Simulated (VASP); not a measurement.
A run of VASP 6.6.1:

The input INCAR:

```
PREC = Accurate ; ENCUT = 520
EDIFF = 1E-6 ; ISMEAR = 0
SIGMA = 0.05 ; LREAL = F
LASPH = T ; NELM = 60
ALGO = Normal ; ISIF = 2
LWAVE = F ; LCHARG = F
GGA = PE ; NBANDS = 16
```

File KPOINTS:

```
Automatic mesh
0
Gamma
  10 10 10
```

Contents of POSCAR:

```
Si
1.0
   -3.3455832176      3.3455832176      1.9304179803
    3.3455832176     -3.3455832176      1.9304179803
    3.3455832176      3.3455832176     -1.9304179803
Si
4
Direct
    0.1664887805      0.1664887805      0.3572210152
    0.8092677652      0.8092677652      0.6427789848
    0.1907322348      0.8335112195      0.0000000000
    0.8335112195      0.1907322348      0.0000000000
```

Potentials or basis: VASP PAW PBE potentials, release 64 (Si).

Launch:

```sh
$ cat potpaw_PBE.64/Si/POTCAR > POTCAR
$ mpirun -np 1 vasp_std > vasp.out
```

Hardware: 1 thread of Intel Xeon 6975P-C, on a shared host.

**Question.** Estimate the wall time of this run.

**Answer.** Wall time 2.3 min on 1 thread of Intel Xeon 6975P-C, with other jobs on the host, peak memory 0.28 GiB. Counts: scf iterations 13, k points 102.
